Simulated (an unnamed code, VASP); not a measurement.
# One calculation of GaN, two programs

Contents of INCAR:

```
PREC = Accurate
ENCUT = 520
EDIFF = 1E-7
ISMEAR = 0
SIGMA = 0.05
LREAL = False
LASPH = True
NELM = 80
ALGO = Normal
ISIF = 2
LWAVE = False
LCHARG = False
GGA = CA
NBANDS = 46
LUSENCCL = False
```

The input KPOINTS:

```
Automatic mesh
0
Gamma
  6 6 6
```

The input POSCAR:

```
GaN
1.0
    4.6468704961      0.0930015904     -0.0258510721
   -0.0930015904     -4.5503054735      0.0458267243
    0.0258510721      0.0458267243     -4.6762299854
Ga N
4 4
Direct
   -0.0521239554      0.5307159750      0.4973089539
    0.5596683107      0.0097361648      0.5453224158
    0.4571066090      0.5055824467     -0.0444963015
   -0.0238691792     -0.0053560209      0.0483976167
    0.7875782687      0.7136970838      0.7596455294
    0.2597864051      0.1886260462      0.6965970302
    0.2489837216      0.7781067206      0.2782892326
    0.7628698195      0.2788915838      0.2189355229
```

Input for the unnamed code:

```yaml
crystal:
  lattice:
    - [4.6468704961, 0.0930015904, -0.0258510721]
    - [-0.0930015904, -4.5503054735, 0.0458267243]
    - [0.0258510721, 0.0458267243, -4.6762299854]
  atoms:
    - { symbol: Ga, position: [-0.0521239554, 0.530715975, 0.4973089539] }
    - { symbol: Ga, position: [0.5596683107, 0.0097361648, 0.5453224158] }
    - { symbol: Ga, position: [0.457106609, 0.5055824467, -0.0444963015] }
    - { symbol: Ga, position: [-0.0238691792, -0.0053560209, 0.0483976167] }
    - { symbol: "N", position: [0.7875782687, 0.7136970838, 0.7596455294] }
    - { symbol: "N", position: [0.2597864051, 0.1886260462, 0.6965970302] }
    - { symbol: "N", position: [0.2489837216, 0.7781067206, 0.2782892326] }
    - { symbol: "N", position: [0.7628698195, 0.2788915838, 0.2189355229] }
basis:
  ecutwfc: 420
kpoints:
  mp_grid: { grid: [6, 6, 6] }
hamiltonian:
  xc: lda
scf:
  occupations: { method: gaussian, width: 0.05 }
output:
  forces: true
  stress: true
  eigenvalues: true
```

Change from the starting cell: all atoms moved at random (sigma 0.15 Å a component), cell strained at random (sigma 0.03).

Alike in both runs: task single point; functional LDA; k mesh 6 × 6 × 6; occupations gaussian, width 0.05 eV; no spin polarisation.

|  | VASP | unnamed code |
| --- | --- | --- |
| version | VASP 6.6.1 | unnamed code |
| potentials or method | VASP PAW LDA potentials, release 64 (Ga_d, N), cutoff 520 eV | scalar-relativistic, plane waves, PAW |
| valence electrons in the cell | 72 | 72 |

|  | VASP | unnamed code | unnamed code less VASP |
| --- | --- | --- | --- |
| gap on the k mesh at the Fermi level (eV) | 0.45 | 0.45 | +0.001 |
| least direct gap on the mesh (eV) | 0.45 | 0.45 | +0.001 |
| pressure (GPa) | -8.0 | -8.7 | -0.77 |
| traceless stress, the component that is largest in VASP (GPa) | 9.33 | 9.14 | -0.186 |
| rms of the force components (eV/Å) | 2.756 | 2.723 | -0.0333 |

LDA's correlation is that of Perdew and Zunger in VASP and of Perdew and Wang (1992) in the unnamed code. Atom by atom the forces differ by 0.041 eV/Å (rms over components).

Time and hardware:

- unnamed code: 27 s of wall time on 2 threads of an Arm Neoverse V1, started by `dft run input.yaml --threads 2 --pin off --max-ram 5120MiB --backend cpu --events-out ev --progress --plain --runs-dir out`.

Each time is that of a single run on a host shared with other jobs, which can slow it. A run may also have computed things that aren't shown. The unnamed code was a development build. These times show the scale of the cost.
